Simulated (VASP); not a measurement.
# OsF2 in VASP: further runs

OsF2 is run at these levels: PBE, r2SCAN; tasks: relaxation of cell and atoms, single point.

All numbers are computed with VASP 6.6.1; they aren't measurements. Logs are shortened: lines on timing, memory, paths and dates and some standing lists are left out, and cuts for length are marked.

### Step 1. The cell of the first run

The cell holds a slab with vacuum, 3 atoms: a = 2.514 Å, b = 2.514 Å, c = 18.000 Å, α = 90.00°, β = 90.00°, γ = 120.00°.

### Step 2. Relaxation of cell and atoms, PBE

INCAR

```
SYSTEM = OsF2
PREC     = Accurate       ! precision mode
ENCUT    = 700            ! plane-wave cutoff, eV
EDIFF    = 1E-7           ! SCF threshold, eV
ISMEAR   = -1             ! smearing method
SIGMA    = 0.02           ! smearing width, eV
LREAL    = .FALSE.        ! projectors in reciprocal space
LASPH    = .TRUE.         ! aspherical terms in the spheres
NELM     = 120            ! most SCF steps
ALGO     = Normal         ! electronic algorithm
ISIF     = 3              ! what is computed and relaxed
LWAVE    = .FALSE.        ! write WAVECAR
LCHARG   = .FALSE.        ! write CHGCAR
LDIPOL   = .TRUE.       
IDIPOL   = 3            
DIPOL    = 0.5 0.5 0.500
GGA      = PE             ! functional
IBRION   = 2              ! ionic algorithm
NSW      = 80             ! ionic steps
EDIFFG   = -0.005         ! ionic threshold
GGA_COMPAT= .FALSE.      
NELMIN   = 4            
NELMDL   = -8           
LATTICE_CONSTRAINTS= .TRUE. .TRUE. .FALSE.
```

KPOINTS

```
Automatic mesh
0
G
  12 12 1
  0 0 0
```

POSCAR

```
OsF2
1.0
    2.5136932200      0.0000000000      0.0000000000
   -1.2568466100      2.1769221858      0.0000000000
    0.0000000000      0.0000000000     18.0000000000
Os F
1 2
Direct
    0.3333333333      0.6666666667      0.5000000000
    0.6666666667      0.3333333333      0.5681754067
    0.6666666667      0.3333333333      0.4318245933
```

Potentials or basis: VASP PAW PBE potentials, release 64 (Os, F).

Command:

```bash
> cat potpaw_PBE.64/Os/POTCAR potpaw_PBE.64/F/POTCAR > POTCAR
> mpirun -np 1 vasp_std > vasp.out
```

OUTCAR:

```text
SYSTEM = OsF2
   PREC = Accurate
   ENCUT = 700
   EDIFF = 1E-7
   ISMEAR = -1
   LREAL = .FALSE.
   LASPH = .TRUE.
   NELM = 120
   ISIF = 3
   GGA = PE
   IBRION = 2
   NSW = 80
   EDIFFG = -0.005
   NELMIN = 4
   NELMDL = -8

 ion  position               nearest neighbor table
   1  0.333  0.667  0.500-   2 1.90   3 1.90   2 1.90   3 1.90   2 1.90   3 1.90
   2  0.667  0.333  0.568-   1 1.90   1 1.90   1 1.90
   3  0.667  0.333  0.432-   1 1.90   1 1.90   1 1.90

  LATTYP: Found a hexagonal cell.
 ALAT       =     2.5136932200
 C/A-ratio  =     7.1607783546

  Lattice vectors:

 A1 = (   2.5136932200,   0.0000000000,   0.0000000000)
 A2 = (  -1.2568466100,   2.1769221858,   0.0000000000)
 A3 = (   0.0000000000,   0.0000000000,  18.0000000000)

Analysis of symmetry for initial positions (statically):
=====================================================================
 Subroutine PRICEL returns:
 Original cell was already a primitive cell.

 Routine SETGRP: Setting up the symmetry group for a
 hexagonal supercell.

 Subroutine GETGRP returns: Found 12 space group operations
 (whereof 12 operations were pure point group operations)
 out of a pool of 24 trial point group operations.

The static configuration has the point symmetry D_3h.

Analysis of symmetry for dynamics (positions and initial velocities):
=====================================================================
 Subroutine PRICEL returns:
 Original cell was already a primitive cell.

 Routine SETGRP: Setting up the symmetry group for a
 hexagonal supercell.

 Subroutine GETGRP returns: Found 12 space group operations
 (whereof 12 operations were pure point group operations)
 out of a pool of 24 trial point group operations.

The dynamic configuration has the point symmetry D_3h.

 Subroutine INISYM returns: Found 12 space group operations
 (whereof 12 operations are pure point group operations),
 and found     1 'primitive' translations

----------------------------------------------------------------------------------------

                                     Primitive cell

  volume of cell :      98.4981

  direct lattice vectors                    reciprocal lattice vectors
     2.513693220  0.000000000  0.000000000     0.397821020  0.229682073  0.000000000
    -1.256846610  2.176922186  0.000000000     0.000000000  0.459364146  0.000000000
     0.000000000  0.000000000 18.000000000     0.000000000  0.000000000  0.055555556

  length of vectors
     2.513693220  2.513693220 18.000000000     0.459364146  0.459364146  0.055555556

  position of ions in fractional coordinates (direct lattice)
     0.333333333  0.666666667  0.500000000
     0.666666667  0.333333333  0.568175407
     0.666666667  0.333333333  0.431824593

  ion indices of the primitive-cell ions
   primitive index   ion index
                 1           1
                 2           2
                 3           3

----------------------------------------------------------------------------------------

 KPOINTS: Automatic mesh

Automatic generation of k-mesh.
 Grid dimensions read from file:
 generate k-points for:   12   12    1

 Generating k-lattice:

  Cartesian coordinates                     Fractional coordinates (reciprocal lattice)
     0.033151752  0.019140173  0.000000000     0.083333333  0.000000000  0.000000000
     0.000000000  0.038280345  0.000000000     0.000000000  0.083333333  0.000000000
     0.000000000  0.000000000  0.055555556     0.000000000  0.000000000  1.000000000

  Length of vectors
     0.038280345  0.038280345  0.055555556

  Shift w.r.t. Gamma in fractional coordinates (k-lattice)
     0.000000000  0.000000000  0.000000000

 Subroutine IBZKPT returns following result:
 ===========================================

 Found     19 irreducible k-points:

 Following reciprocal coordinates:
[... 38 lines left out ...]
   EDIFF  = 0.1E-06   stopping-criterion for ELM
   LREAL  =      F    real-space projection
   EDIFFG = -.5E-02   stopping-criterion for IOM
   NSW    =     80    number of steps for IOM
   IBRION =      2    ionic relax: 0-MD 1-quasi-New 2-CG
   NFREE  =      1    steps in history (QN), initial steepest desc. (CG)
   ISIF   =      3    stress and relaxation
   ISYM   =      2    0-nonsym 1-usesym 2-fastsym
   POTIM  = 0.5000    time-step for ionic-motion
   TEBEG  =    0.0;   TEEND  =   0.0 temperature during run
   PSTRESS=    0.0 pullay stress
   NELECT =      22.0000    total number of electrons
   NUPDOWN=      -1.0000    fix difference up-down
   EMIN   =  10.00;   EMAX   =-10.00  energy-range for DOS
   EFERMI =   0.00;   METHOD = LEGACY
   ISMEAR =    -1;   SIGMA  =   0.02  broadening in eV -4-tet -1-fermi 0-gaus
   EFERMI_NEDOS =   21; number of points for ismear=-14 and -15
   IALGO  =     38    algorithm
   IMIX   =      4    mixing-type and parameters
     AMIX     =   0.40;   BMIX     =  1.00
     AMIX_MAG =   1.60;   BMIX_MAG =  1.00
  volume/ion in A,a.u.               =      32.83       221.57
  Fermi-wavevector in a.u.,A,eV,Ry     =   0.993283  1.877033 13.423669  0.986612
  Thomas-Fermi vector in A             =   2.125154
   LORBIT       =      0    0 simple, 1 ext, 2 COOP (PROOUT), +10 PAW based schemes
   GGA     = PE    functional components
   LHFCALC =     F    Hartree Fock is set to
   AEXX    =    0.0000 exact exchange contribution
   IVDW    =     0    specifies the selected vdW correction
   LEPSILON=     F    determine dielectric tensor
   LRPA    =     F    only Hartree local field effects (RPA)
 conjugate gradient relaxation of ions
 non-spin polarized calculation
  energy-cutoff  :      700.00
  volume of cell :       98.50
 maximum number of plane-waves:      4229
 NGX is ok and might be reduce to    24
   NGX = 11   NGY = 11   NGZ = 77

--------------------------------------- Ionic step        1  -------------------------------------------

 number of electron      21.9999994 magnetization

 Free energy of the ion-electron system (eV)
  ---------------------------------------------------
  ext. energy  EPLUGINS =         0.00000000
  ---------------------------------------------------
  free energy    TOTEN  =        -7.64464056 eV

  energy without entropy =       -7.64124337  energy(sigma->0) =       -7.64294196

 E-fermi :   0.6593     XC(G=0):  -4.0640

 val. band max:        0.6385356363   @ k =   0.0000   0.0000   0.0000
 cond. band min:       0.7331944778   @ k =   0.3333  -0.0000   0.0000
 fundamental gap:      0.0946588415
 Fermi energy:         0.6592707616

 k-point     1 :       0.0000    0.0000    0.0000
  band No.  band energies     occupation
      1     -30.1384      2.00000
      2     -28.6874      2.00000
      3     -13.6182      2.00000
      4     -10.3207      2.00000
      5     -10.3207      2.00000
      6      -9.4656      2.00000
      7      -9.3875      2.00000
      8      -9.3875      2.00000
      9      -4.9156      2.00000
     10      -2.1983      2.00000
     11      -2.1983      2.00000
     12       0.4685      1.99986
     13       0.4685      1.99986
     14       0.6385      1.47645
[... 427 lines left out ...]
  FREE ENERGIE OF THE ION-ELECTRON SYSTEM (eV)
  ---------------------------------------------------
  free  energy   TOTEN  =       -14.3436185502 eV

  energy  without entropy=      -14.3341329009  energy(sigma->0) =      -14.33887573

[... ionic steps 4 to 17 ...]

--------------------------------------- Ionic step       18  -------------------------------------------

 number of electron      21.9999991 magnetization

------------------------ aborting loop because EDIFF is reached ----------------------------------------
[... 32 lines left out ...]
--------------------------------------- Ionic step       19  -------------------------------------------

 number of electron      21.9999991 magnetization

 dipolmoment           0.000000      0.000000      0.000000 electrons x Angstroem

------------------------ aborting loop because EDIFF is reached ----------------------------------------

  FORCE on cell =-STRESS in cart. coord.  units (eV):
  Direction    XX          YY          ZZ          XY          YZ          ZX
  --------------------------------------------------------------------------------------
  -------------------------------------------------------------------------------------
  Total        0.0117860      0.0117860     -0.0931836      0.0000000      0.0000000      0.0000000
  in kB        0.1726231      0.1726231     -1.3648042      0.0000000      0.0000000      0.0000000
  external PRESSURE =      -0.3398527 kB  Pullay stress =       0.0000000 kB
[... 24 lines left out ...]
--------------------------------------- Ionic step       20  -------------------------------------------

 number of electron      21.9999991 magnetization

 dipolmoment           0.000000      0.000000     -0.000000 electrons x Angstroem

 Free energy of the ion-electron system (eV)
  ---------------------------------------------------
  ext. energy  EPLUGINS =         0.00000000
  ---------------------------------------------------
  free energy    TOTEN  =       -15.50677997 eV

  energy without entropy =      -15.50558279  energy(sigma->0) =      -15.50618138

 E-fermi :  -4.0772     XC(G=0):  -4.1615

 val. band max:       -4.2081206020   @ k =   0.1667   0.0000   0.0000
 cond. band min:      -4.0771827677   @ k =   0.0833   0.0833   0.0000
 fundamental gap:      0.1309378343
 Fermi energy:        -4.0771936982

 k-point     1 :       0.0000    0.0000    0.0000
  band No.  band energies     occupation
      1     -27.7952      2.00000
      2     -27.5630      2.00000
      3     -13.1245      2.00000
      4      -9.2116      2.00000
      5      -8.6418      2.00000
      6      -8.1078      2.00000
      7      -8.1078      2.00000
      8      -7.4188      2.00000
      9      -7.4188      2.00000
     10      -6.0138      2.00000
     11      -6.0138      2.00000
     12      -3.5995      0.00000
     13      -3.5995      0.00000
     14      -3.0556      0.00000
[... 313 lines left out ...]
      4     -10.0672      2.00000
      5     -10.0113      2.00000
      6      -9.8646      2.00000
      7      -9.5224      2.00000
      8      -9.0408      2.00000
      9      -6.8670      2.00000
     10      -5.0098      2.00000
     11      -4.9736      2.00000
     12      -3.8687      0.00006
     13      -3.7580      0.00000
     14       4.3016      0.00000
     15       7.1563      0.00000

------------------------ aborting loop because EDIFF is reached ----------------------------------------

 vacuum level on the upper side and lower side of the slab       (xc-potential included)        -0.124        -0.124

  FORCE on cell =-STRESS in cart. coord.  units (eV):
  Direction    XX          YY          ZZ          XY          YZ          ZX
  --------------------------------------------------------------------------------------
  -------------------------------------------------------------------------------------
  Total       -0.0142981     -0.0142981     -0.1256371      0.0000000      0.0000000      0.0000000
  in kB       -0.2093501     -0.2093501     -1.8395532      0.0000000      0.0000000      0.0000000
  external PRESSURE =      -0.7527511 kB  Pullay stress =       0.0000000 kB
[... 18 lines left out ...]
  FREE ENERGIE OF THE ION-ELECTRON SYSTEM (eV)
  ---------------------------------------------------
  free  energy   TOTEN  =       -15.5067799710 eV

  energy  without entropy=      -15.5055827875  energy(sigma->0) =      -15.50618138

 reached required accuracy - stopping structural energy minimisation

 vacuum level on the upper side and lower side of the slab         3.467         3.467
```

Run time: 8.7 min. Hardware: 1 thread of Intel Xeon 6975P-C (Granite Rapids), shared host; peak memory 0.33 GiB.

What came out:

| Item | Value |
| --- | --- |
| Free energy | -15.5068 eV |
| Relaxed cell | a = 2.649 Å, b = 2.649 Å, c = 18.000 Å, α = 90.00°, β = 90.00°, γ = 120.00° |
| Space group after relaxing (to 0.1 Å) | P-6m2 (No. 187) |
| Largest force after relaxing | 0.003 eV/Å |
| Band gap on the k mesh | zero (bands 11 and 12 overlap by 0.81 eV) |

Forces in eV/Å, atoms in the order of the input:
```
Os   0.000  0.000  0.000
F    0.000  0.000 -0.003
F    0.000  0.000  0.003
```

Final structure:
```cif
data_structure
_symmetry_space_group_name_H-M 'P 1'
_symmetry_Int_Tables_number 1
_cell_length_a 2.6495
_cell_length_b 2.6495
_cell_length_c 18.0000
_cell_angle_alpha 90.000
_cell_angle_beta 90.000
_cell_angle_gamma 120.000
_cell_volume 109.42
loop_
_atom_site_label
_atom_site_type_symbol
_atom_site_fract_x
_atom_site_fract_y
_atom_site_fract_z
_atom_site_occupancy
Os1 Os 0.33333 0.66667 0.50000 1
F1 F 0.66667 0.33333 0.59672 1
F2 F 0.66667 0.33333 0.40328 1
```

Caveat: spin-orbit coupling is left out, which moves the levels of the heavy elements.

### Step 3. Relaxation of cell and atoms, r2SCAN

This run uses another cell than the first one.

POSCAR

```
OsF2
1.0
    2.6495034026      0.0000000000      0.0000000000
   -1.3247517013      2.2945372541      0.0000000000
    0.0000000000      0.0000000000     28.7086292824
Os F
1 2
Direct
    0.3333333333      0.6666666667      0.3134945912
    0.6666666667      0.3333333333      0.3740318252
    0.6666666667      0.3333333333      0.2529573572
```

INCAR.step1

```
SYSTEM = OsF2
PREC     = Accurate       ! precision mode
ENCUT    = 770            ! plane-wave cutoff, eV
ISMEAR   = -1             ! smearing method
SIGMA    = 0.02           ! smearing width, eV
LREAL    = .False.        ! projectors in reciprocal space
LASPH    = .True.         ! aspherical terms in the spheres
NELM     = 120            ! most SCF steps
LDIPOL   = .True.       
IDIPOL   = 3            
DIPOL    = 0.5 0.5 0.313
GGA      = PE             ! functional
ALGO     = Normal         ! electronic algorithm
EDIFF    = 1E-5           ! SCF threshold, eV
LWAVE    = .True.         ! write WAVECAR
LCHARG   = .False.        ! write CHGCAR
GGA_COMPAT= .False.      
IBRION   = 2              ! ionic algorithm
ISIF     = 3              ! what is computed and relaxed
EDIFFG   = -0.005         ! ionic threshold
NELMIN   = 4            
NSW      = 100            ! ionic steps
NELMDL   = -8           
LATTICE_CONSTRAINTS= .TRUE. .TRUE. .FALSE.
```

INCAR.step2

```
SYSTEM = OsF2
PREC     = Accurate       ! precision mode
ENCUT    = 770            ! plane-wave cutoff, eV
EDIFF    = 1E-7           ! SCF threshold, eV
ISMEAR   = -1             ! smearing method
SIGMA    = 0.02           ! smearing width, eV
LREAL    = .False.        ! projectors in reciprocal space
LASPH    = .True.         ! aspherical terms in the spheres
NELM     = 120            ! most SCF steps
ALGO     = Normal         ! electronic algorithm
ISIF     = 3              ! what is computed and relaxed
LWAVE    = .False.        ! write WAVECAR
LCHARG   = .False.        ! write CHGCAR
LDIPOL   = .True.       
IDIPOL   = 3            
DIPOL    = 0.5 0.5 0.313
METAGGA  = R2SCAN         ! meta-GGA
LMIXTAU  = .True.       
IBRION   = 2              ! ionic algorithm
NSW      = 80             ! ionic steps
EDIFFG   = -0.005         ! ionic threshold
ISTART   = 1            
GGA_COMPAT= .False.      
NELMIN   = 4            
LATTICE_CONSTRAINTS= .TRUE. .TRUE. .FALSE.
```

KPOINTS

```
Automatic mesh
0
Gamma
  12 12 1
  0 0 0
```

Potentials or basis: VASP PAW PBE potentials, release 64 (Os, F).

Command:

```bash
> cat potpaw_PBE.64/Os/POTCAR potpaw_PBE.64/F/POTCAR > POTCAR
> cp INCAR.step1 INCAR
> mpirun -np 1 vasp_std > vasp.out
> cp INCAR.step2 INCAR
> mpirun -np 1 vasp_std > vasp.out
```

Wall time 34 min (1 thread of Intel Xeon 6975P-C (Granite Rapids), shared host); peak memory 0.55 GiB.

The run converged. Its results:

```
Free energy                           : -59.9875 eV
Relaxed cell                          : a = 2.626 Å, b = 2.626 Å, c = 28.709 Å, α = 90.00°, β = 90.00°, γ = 120.00°
Space group after relaxing (to 0.1 Å) : P-6m2 (No. 187)
Energy gained by relaxing             : 5.7 meV/atom
Ionic steps                           : 5
Band gap on the k mesh                : zero (bands 11 and 12 overlap by 0.85 eV)
```

The path:
| step | energy change (eV) | largest force (eV/Å) | pressure (GPa) | volume (Å³) |
| --- | --- | --- | --- | --- |
| 1 | 0.0000 | 0.3406 | -1.13 | 174.53 |
| 2 | -0.0016 | 0.1151 | 1.01 | 167.69 |
| 3 | -0.0159 | 0.1115 | -0.08 | 170.96 |
| 4 | -0.0168 | 0.0428 | -0.04 | 171.26 |
| 5 | -0.0170 | 0.0010 | -0.02 | 171.46 |

Final structure:
```
Os F
1.0
     2.62609    0.00000    0.00000
    -1.31304    2.27426    0.00000
     0.00000    0.00000   28.70863
Os F
1 2
Direct
  0.33333 0.66667 0.31349
  0.66667 0.33333 0.37344
  0.66667 0.33333 0.25355
```

Levels at points of the mesh, in eV from the Fermi level:
```tsv
k point	band 7	band 8	band 9	band 10	band 11	band 12	band 13	band 14	band 15
(0.00, 0.00, 0.00)	-4.47	-3.72	-3.72	-2.21	-2.21	0.49	0.49	1.41	7.38
(0.50, 0.00, 0.00)	-4.86	-4.39	-4.00	-0.83	0.38	0.83	2.58	5.23	10.61
```

Caveat: the PAW data sets were made with another functional, which shifts forces and pressure a little; spin-orbit coupling is left out, which moves the levels of the heavy elements.

### Step 4. Single point, PBE

This run uses another cell than the first one.

INCAR

```
SYSTEM = OsF2
ALGO     = Normal         ! electronic algorithm
DIPOL    = 0.5 0.5 0.313
EDIFF    = 1E-6           ! SCF threshold, eV
ENCUT    = 520            ! plane-wave cutoff, eV
GGA      = PE             ! functional
IDIPOL   = 3            
ISIF     = 2              ! what is computed and relaxed
ISMEAR   = -1             ! smearing method
LASPH    = .TRUE.         ! aspherical terms in the spheres
LCHARG   = .TRUE.         ! write CHGCAR
LDIPOL   = .TRUE.       
LELF     = .TRUE.         ! ELF
LREAL    = .FALSE.        ! projectors in reciprocal space
LVACPOTAV= .TRUE.       
LVHAR    = .TRUE.       
LWAVE    = .FALSE.        ! write WAVECAR
NBANDS   = 18             ! bands
NELM     = 60             ! most SCF steps
PREC     = Accurate       ! precision mode
SIGMA    = 0.02           ! smearing width, eV
```

KPOINTS

```
k-points
0
G
  12 12 1
  0 0 0
```

POSCAR is that of step 3.

Command:

```bash
> cat potpaw_PBE.64/Os/POTCAR potpaw_PBE.64/F/POTCAR > POTCAR
> mpirun -np 1 vasp_std > vasp.out
```

Wall time 1.8 min (1 thread of Oxide Virtual Turin-like, shared host); peak memory 0.27 GiB.

It converged, with:

```
Free energy            : -15.5115 eV
Largest force          : 0.043 eV/Å
Band gap on the k mesh : zero (bands 11 and 12 overlap by 0.82 eV)
```

Forces in eV/Å, atoms in the order of the input:
```
Os   0.000  0.000  0.000
F    0.000  0.000  0.043
F    0.000  0.000 -0.043
```

Levels at points of the mesh, in eV from the Fermi level:
| k point | band 9 | band 10 | band 11 | band 12 | band 13 | band 14 |
| --- | --- | --- | --- | --- | --- | --- |
| (0.00, 0.00, 0.00) | -3.36 | -1.94 | -1.94 | 0.48 | 0.48 | 1.02 |
| (0.50, 0.00, 0.00) | -3.63 | -0.76 | 0.38 | 0.75 | 2.51 | 4.81 |

Caveat: spin-orbit coupling is left out, which moves the levels of the heavy elements.

### Step 5. Summary

```csv
task,level,cell,cutoff (eV),gap on the mesh (eV),relaxed volume (Å³/atom)
relaxation of cell and atoms,PBE,"relaxed from a = 2.514, b = 2.514, c = 18.000 Å, angles 90.0, 90.0, 120.0°, 3 atoms, atomic positions A",700,none,36.47
relaxation of cell and atoms,r2SCAN,"relaxed from a = 2.650, b = 2.650, c = 28.709 Å, angles 90.0, 90.0, 120.0°, 3 atoms, atomic positions B",770,none,57.15
single point,PBE,"a = 2.650, b = 2.650, c = 28.709 Å, angles 90.0, 90.0, 120.0°, 3 atoms, atomic positions B",520,none,-
```

Alike in all rows: potentials or basis VASP PAW PBE potentials, release 64 (Os, F); no spin polarisation; k mesh 12 × 12 × 1; smearing fermi-dirac 0.02 eV.

Caveats: spin-orbit coupling is left out, which moves the levels of the heavy elements; the PAW data sets were made with another functional, which shifts forces and pressure a little (at least some runs).

Absolute energies hang on the potentials; compare differences alone.

The gap in the log of VASP goes by the Fermi energy; the results here count the filled bands.